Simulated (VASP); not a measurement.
# Cr (P6_3/mmc) in VASP: a series of runs

Runs on Cr. Level: PBE. Tasks: single point, relaxation of cell and atoms.

All numbers are computed with VASP 6.6.1; they aren't measurements. Logs are shortened: lines on timing, memory, paths and dates and some standing lists are left out, and cuts for length are marked.

## 1. The cell of the first run

It takes space group P6_3/mmc (No. 194, hexagonal). Conventional cell: a = 2.881 Å, b = 2.881 Å, c = 7.847 Å, α = 90.00°, β = 90.00°, γ = 120.00°. Within 2.2 Å of Cr (site symmetry -6m2) lie 3 Cr at 1.66 Å. Within 2.2 Å of Cr (site symmetry -6m2) lie 3 Cr at 1.66 Å.

This isn't the form of Cr at room conditions, which is bcc.

## 2. Single point, PBE, collinear spin, ferromagnetic start

Contents of INCAR:

```
SYSTEM = Cr
PREC = Accurate
ENCUT = 520
EDIFF = 1E-6
ISMEAR = 0
SIGMA = 0.1
LREAL = .FALSE.
LASPH = .TRUE.
NELM = 150
ALGO = Normal
ISIF = 2
LWAVE = .FALSE.
LCHARG = .FALSE.
ISPIN = 2
MAGMOM = 3 3 3 3
LORBIT = 11
LMAXMIX = 4
GGA = PE
NBANDS = 36
```

Contents of KPOINTS:

```
regular mesh
0
G
  9 9 4
  0 0 0
```

Contents of POSCAR:

```
Cr
1.0
    2.8812770771      0.0000000000      0.0000000000
   -1.4406385386      2.4952591441      0.0000000000
    0.0000000000      0.0000000000      7.8473806572
Cr
4
Direct
    0.0000000000      0.0000000000      0.2500000000
    0.0000000000      0.0000000000      0.7500000000
    0.3333333333      0.6666666667      0.7500000000
    0.6666666667      0.3333333333      0.2500000000
```

Potentials or basis: VASP PAW PBE potentials, release 64 (Cr_pv).

Started as:

```sh
> cat potpaw_PBE.64/Cr_pv/POTCAR > POTCAR
> mpirun -np 1 vasp_std > vasp.out
```

OUTCAR:

```text
SYSTEM = Cr
   PREC = Accurate
   ENCUT = 520
   EDIFF = 1E-6
   ISMEAR = 0
   LREAL = .FALSE.
   LASPH = .TRUE.
   NELM = 150
   ISIF = 2
   ISPIN = 2
   LORBIT = 11
   GGA = PE

 ion  position               nearest neighbor table
   1  0.000  0.000  0.250-   4 1.66   4 1.66   4 1.66
   2  0.000  0.000  0.750-   3 1.66   3 1.66   3 1.66
   3  0.333  0.667  0.750-   2 1.66   2 1.66   2 1.66
   4  0.667  0.333  0.250-   1 1.66   1 1.66   1 1.66

  LATTYP: Found a hexagonal cell.
 ALAT       =     2.8812770771
 C/A-ratio  =     2.7235772358

  Lattice vectors:

 A1 = (   2.8812770771,   0.0000000000,   0.0000000000)
 A2 = (  -1.4406385386,   2.4952591441,   0.0000000000)
 A3 = (   0.0000000000,   0.0000000000,   7.8473806572)

Analysis of symmetry for initial positions (statically):
=====================================================================
 Subroutine PRICEL returns:
 Original cell was already a primitive cell.

 Routine SETGRP: Setting up the symmetry group for a
 hexagonal supercell.

 Subroutine GETGRP returns: Found 24 space group operations
 (whereof 12 operations were pure point group operations)
 out of a pool of 24 trial point group operations.

The static configuration has the point symmetry D_3d.
 The point group associated with its full space group is D_6h.

Analysis of symmetry for dynamics (positions and initial velocities):
=====================================================================
 Subroutine PRICEL returns:
 Original cell was already a primitive cell.

 Routine SETGRP: Setting up the symmetry group for a
 hexagonal supercell.

 Subroutine GETGRP returns: Found 24 space group operations
 (whereof 12 operations were pure point group operations)
 out of a pool of 24 trial point group operations.

The dynamic configuration has the point symmetry D_3d.
 The point group associated with its full space group is D_6h.

Analysis of structural, dynamic, and magnetic symmetry:
=====================================================================
 Subroutine PRICEL returns:
 Original cell was already a primitive cell.

 Routine SETGRP: Setting up the symmetry group for a
 hexagonal supercell.

 Subroutine GETGRP returns: Found 24 space group operations
 (whereof 12 operations were pure point group operations)
 out of a pool of 24 trial point group operations.

The overall configuration has the point symmetry D_3d.
 The point group associated with its full space group is D_6h.

 Subroutine INISYM returns: Found 24 space group operations
 (whereof 12 operations are pure point group operations),
 and found     1 'primitive' translations

----------------------------------------------------------------------------------------

                                     Primitive cell

  volume of cell :      56.4190

  direct lattice vectors                    reciprocal lattice vectors
     2.881277077  0.000000000  0.000000000     0.347068322  0.200379989  0.000000000
    -1.440638539  2.495259144  0.000000000     0.000000000  0.400759978  0.000000000
     0.000000000  0.000000000  7.847380657     0.000000000  0.000000000  0.127431055

  length of vectors
     2.881277077  2.881277077  7.847380657     0.400759978  0.400759978  0.127431055

  position of ions in fractional coordinates (direct lattice)
     0.000000000  0.000000000  0.250000000
     0.000000000  0.000000000  0.750000000
     0.333333333  0.666666667  0.750000000
     0.666666667  0.333333333  0.250000000

  ion indices of the primitive-cell ions
   primitive index   ion index
                 1           1
                 2           2
                 3           3
                 4           4

----------------------------------------------------------------------------------------

 KPOINTS: regular mesh

Automatic generation of k-mesh.
 Grid dimensions read from file:
 generate k-points for:    9    9    4

 Generating k-lattice:

  Cartesian coordinates                     Fractional coordinates (reciprocal lattice)
     0.038563147  0.022264443  0.000000000     0.111111111  0.000000000  0.000000000
     0.000000000  0.044528886  0.000000000     0.000000000  0.111111111  0.000000000
     0.000000000  0.000000000  0.031857764     0.000000000  0.000000000  0.250000000

  Length of vectors
     0.044528886  0.044528886  0.031857764

  Shift w.r.t. Gamma in fractional coordinates (k-lattice)
     0.000000000  0.000000000  0.000000000

 Subroutine IBZKPT returns following result:
 ===========================================

 Found     36 irreducible k-points:

 Following reciprocal coordinates:
            Coordinates               Weight
  0.000000  0.000000  0.000000      1.000000
  0.111111  0.000000  0.000000      6.000000
  0.222222  0.000000  0.000000      6.000000
  0.333333  0.000000  0.000000      6.000000
  0.444444  0.000000  0.000000      6.000000
  0.111111  0.111111  0.000000      6.000000
[... 16 lines left out ...]
  0.333333  0.222222  0.250000     24.000000
  0.333333  0.333333  0.250000      4.000000
 [... further k-points ...]
   k-points           NKPTS =     36   k-points in BZ     NKDIM =     36   number of bands    NBANDS=     36
   number of dos      NEDOS =    301   number of ions     NIONS =      4
   total plane-waves  NPLWV =  34560
   dimension x,y,z NGX =    24 NGY =   24 NGZ =   60
   dimension x,y,z NGXF=    48 NGYF=   48 NGZF=  120
   ions per type =               4
   NGX,Y,Z   is equivalent  to a cutoff of  13.85, 13.85, 12.71 a.u.
   NGXF,Y,Z  is equivalent  to a cutoff of  27.70, 27.70, 25.42 a.u.
 SYSTEM =  Cr
   PREC   = accura    normal or accurate (medium, high low for compatibility)
   ISTART =      0    job   : 0-new  1-cont  2-samecut
   ICHARG =      2    charge: 1-file 2-atom 10-const
   ISPIN  =      2    spin polarized calculation?
   LNONCOLLINEAR =      F non collinear calculations
   LSORBIT =      F    spin-orbit coupling
   LASPH  =      T    aspherical Exc in radial PAW
   ENCUT  =  520.0 eV  38.22 Ry    6.18 a.u.   5.36  5.36 14.59*2*pi/ulx,y,z
   NELM   =    150;   NELMIN=  2; NELMDL= -5     # of ELM steps
   EDIFF  = 0.1E-05   stopping-criterion for ELM
   LREAL  =      F    real-space projection
   EDIFFG = 0.1E-04   stopping-criterion for IOM
   NSW    =      0    number of steps for IOM
   IBRION =     -1    ionic relax: 0-MD 1-quasi-New 2-CG
   NFREE  =      0    steps in history (QN), initial steepest desc. (CG)
   ISIF   =      2    stress and relaxation
   ISYM   =      2    0-nonsym 1-usesym 2-fastsym
   POTIM  = 0.5000    time-step for ionic-motion
   TEBEG  =    0.0;   TEEND  =   0.0 temperature during run
   PSTRESS=    0.0 pullay stress
   NELECT =      48.0000    total number of electrons
   NUPDOWN=      -1.0000    fix difference up-down
   EMIN   =  10.00;   EMAX   =-10.00  energy-range for DOS
   EFERMI =   0.00;   METHOD = LEGACY
   ISMEAR =     0;   SIGMA  =   0.10  broadening in eV -4-tet -1-fermi 0-gaus
   EFERMI_NEDOS =   21; number of points for ismear=-14 and -15
   IALGO  =     38    algorithm
   IMIX   =      4    mixing-type and parameters
     AMIX     =   0.40;   BMIX     =  1.00
     AMIX_MAG =   1.60;   BMIX_MAG =  1.00
  volume/ion in A,a.u.               =      14.10        95.18
  Fermi-wavevector in a.u.,A,eV,Ry     =   1.551244  2.931426 32.740487  2.406358
  Thomas-Fermi vector in A             =   2.655791
   LORBIT       =     11    0 simple, 1 ext, 2 COOP (PROOUT), +10 PAW based schemes
   GGA     = PE    functional components
   LHFCALC =     F    Hartree Fock is set to
   AEXX    =    0.0000 exact exchange contribution
   IVDW    =     0    specifies the selected vdW correction
   LEPSILON=     F    determine dielectric tensor
   LRPA    =     F    only Hartree local field effects (RPA)
 spin polarized calculation
 Gauss-broadening in eV      SIGMA  =   0.10
  energy-cutoff  :      520.00
  volume of cell :       56.42
 maximum number of plane-waves:      1541
 NGX is ok and might be reduce to    24
   NGX = 11   NGY = 11   NGZ = 29

 number of electron      48.0000033 magnetization      -0.0132985

 number of electron      48.0000033 magnetization       0.0011556

 Free energy of the ion-electron system (eV)
  ---------------------------------------------------
  ext. energy  EPLUGINS =         0.00000000
  ---------------------------------------------------
  free energy    TOTEN  =       -13.94167643 eV

  energy without entropy =      -13.93805623  energy(sigma->0) =      -13.93986633

 E-fermi :   8.3040     XC(G=0): -11.5033

 val. band max:        8.1590169951   @ k =   0.3333   0.2222   0.0000
 cond. band min:       8.3981271586   @ k =   0.4444   0.1111   0.2500
 fundamental gap:      0.2391101635
 Fermi energy:         8.3039964008

 spin component 1

 k-point     1 :       0.0000    0.0000    0.0000
  band No.  band energies     occupation
      1     -39.0672      1.00000
      2     -39.0672      1.00000
      3     -39.0671      1.00000
      4     -39.0671      1.00000
      5     -36.0264      1.00000
      6     -36.0208      1.00000
[... 28 lines left out ...]
     35      12.0759      0.00000
     36      12.1694      0.00000
[... 866 lines left out ...]
      6     -35.5398      1.00000
[... 28 lines left out ...]
     35      14.9895      0.00000
     36      15.0077      0.00000

 [... further k-points ...]

 spin component 2

 k-point     1 :       0.0000    0.0000    0.0000
  band No.  band energies     occupation
      1     -39.0672      1.00000
      2     -39.0672      1.00000
      3     -39.0672      1.00000
      4     -39.0672      1.00000
      5     -36.0263      1.00000
      6     -36.0207      1.00000
[... 28 lines left out ...]
     35      12.0759      0.00000
     36      12.1695      0.00000
[... 866 lines left out ...]
      6     -35.5398      1.00000
[... 28 lines left out ...]
     35      14.9901      0.00000
     36      15.0084      0.00000

 [... further k-points ...]

------------------------ aborting loop because EDIFF is reached ----------------------------------------

  FORCE on cell =-STRESS in cart. coord.  units (eV):
  Direction    XX          YY          ZZ          XY          YZ          ZX
  --------------------------------------------------------------------------------------
  -------------------------------------------------------------------------------------
  Total       77.1878320     77.1878320     -4.9278892     -0.0000000      0.0000000      0.0000000
  in kB     2191.9670730   2191.9670730   -139.9413701     -0.0000000      0.0000000      0.0000000
  external PRESSURE =    1414.6642586 kB  Pullay stress =       0.0000000 kB

 VOLUME and BASIS-vectors are now :
 -----------------------------------------------------------------------------
  energy-cutoff  :      520.00
  volume of cell :       56.42
      direct lattice vectors                 reciprocal lattice vectors
     2.881277077  0.000000000  0.000000000     0.347068322  0.200379989  0.000000000
    -1.440638539  2.495259144  0.000000000     0.000000000  0.400759978  0.000000000
     0.000000000  0.000000000  7.847380657     0.000000000  0.000000000  0.127431055

 POSITION                                       TOTAL-FORCE (eV/Angst)
 -----------------------------------------------------------------------------------
      0.00000      0.00000      1.96185        -0.000000     -0.000000     -0.000000
      0.00000      0.00000      5.88554         0.000000     -0.000000      0.000000
     -0.00000      1.66351      5.88554        -0.000000     -0.000000     -0.000000
      1.44064      0.83175      1.96185         0.000000      0.000000     -0.000000
 -----------------------------------------------------------------------------------
    total drift:                                0.000000     -0.000000      0.000000

  FREE ENERGIE OF THE ION-ELECTRON SYSTEM (eV)
  ---------------------------------------------------
  free  energy   TOTEN  =       -13.9416764276 eV

  energy  without entropy=      -13.9380562297  energy(sigma->0) =      -13.93986633

 total charge

# of ion       s       p       d       tot
------------------------------------------
    1        0.427   6.496   5.802  12.724
    2        0.427   6.496   5.802  12.724
    3        0.420   6.497   5.803  12.720
    4        0.420   6.497   5.803  12.720
--------------------------------------------------
tot          1.694  25.985  23.210  50.888

 magnetization (x)

# of ion       s       p       d       tot
------------------------------------------
    1       -0.000   0.000  -0.000  -0.000
    2       -0.000   0.000  -0.000  -0.000
    3       -0.000   0.000  -0.000  -0.000
    4       -0.000   0.000  -0.000  -0.000
--------------------------------------------------
tot         -0.000   0.000  -0.000  -0.000
```

It took 2.1 min on 1 thread of Intel Xeon Platinum 8375C at 2.90GHz (Ice Lake), shared host; peak memory 0.26 GiB.

What came out:

```
Free energy            : -13.9417 eV
Pressure               : 141.5 GPa
Band gap on the k mesh : zero (filled and empty bands overlap)
Net moment             : 0.00 μB per cell
```

Stress tensor (GPa, compression positive):
```
219.20   0.00   0.00
  0.00 219.20   0.00
  0.00   0.00 -13.99
```

Caveat: atoms lie so close that the PAW spheres overlap strongly, which falsifies energies and pressures; the cell stands under pressure.

## 3. Relaxation of cell and atoms, PBE

This run uses another cell than the first one, of 13.83 Å³/atom.

Contents of INCAR:

```
PREC = Accurate
ENCUT = 600
EDIFF = 1E-6
ISMEAR = 0
SIGMA = 0.1
LREAL = F
LASPH = T
NELM = 60
ALGO = Fast
ISIF = 3
LWAVE = F
LCHARG = F
GGA = PE
IBRION = 2
NSW = 100
EDIFFG = -0.01
```

Contents of KPOINTS:

```
Automatic mesh
0
Gamma
  12 12 10
```

Contents of POSCAR:

```
Cr
1.0
    3.8172216440      0.0000000000      0.0000000000
   -1.9086108220      3.3058109156      0.0000000000
    0.0000000000      0.0000000000      4.3853875339
Cr
4
Direct
    0.0000000000      0.0000000000      0.2500000000
    0.0000000000      0.0000000000      0.7500000000
    0.3333333333      0.6666666667      0.7500000000
    0.6666666667      0.3333333333      0.2500000000
```

Potentials or basis: VASP PAW PBE potentials, release 64 (Cr_pv).

Started as:

```sh
> cat potpaw_PBE.64/Cr_pv/POTCAR > POTCAR
> mpirun -np 1 vasp_std > vasp.out
```

It took 10 min on 1 thread of Intel Xeon Platinum 8375C at 2.90GHz (Ice Lake), shared host; peak memory 0.29 GiB.

It converged, with:

| Item | Value |
| --- | --- |
| Free energy | -33.8694 eV |
| Relaxed volume | 13.85 Å³/atom |
| Relaxed cell | a = 3.830 Å, b = 3.830 Å, c = 4.362 Å, α = 90.00°, β = 90.00°, γ = 120.00° |
| Space group after relaxing (to 0.1 Å) | P6_3/mmc (No. 194) |
| Energy gained by relaxing | 0.5 meV/atom |
| Ionic steps | 5 |
| Pressure after relaxing | 0.0 GPa |
| Band gap on the k mesh | zero (bands 24 and 25 overlap by 0.49 eV) |

Step by step:
| step | energy change (eV) | largest force (eV/Å) | pressure (GPa) | volume (Å³) |
| --- | --- | --- | --- | --- |
| 1 | 0.0000 | 0.0000 | 0.31 | 55.34 |
| 2 | -0.0017 | 0.0000 | -0.41 | 55.56 |
| 3 | -0.0017 | 0.0000 | -0.37 | 55.54 |
| 4 | -0.0018 | 0.0000 | 0.28 | 55.32 |
| 5 | -0.0019 | 0.0000 | -0.03 | 55.41 |

Final structure:
```xyz
4
Lattice="3.8299 0.0000 0.0000 -1.9150 3.3168 0.0000 0.0000 0.0000 4.3620" Properties=species:S:1:pos:R:3 pbc="T T T"
Cr    0.0000    0.0000    1.0905
Cr    0.0000    0.0000    3.2715
Cr    0.0000    2.2112    3.2715
Cr    1.9150    1.1056    1.0905
```

Levels at points of the mesh, in eV from the Fermi level:
```
           k point  band 22  band 23  band 24  band 25  band 26  band 27
(0.00, 0.00, 0.00)    -0.57    -0.57     0.15     0.15     0.68     0.68
(0.50, 0.00, 0.00)    -1.07    -0.60    -0.33     0.73     1.18     1.33
(0.00, 0.00, 0.50)    -0.28    -0.28    -0.28     0.58     0.58     0.58
(0.50, 0.00, 0.50)    -1.28    -0.70    -0.70     0.46     0.46     1.94
```

Caveat: the run has no spin polarisation. Spin polarisation is off, so any magnetic state and its effect on volume and gap are missing.
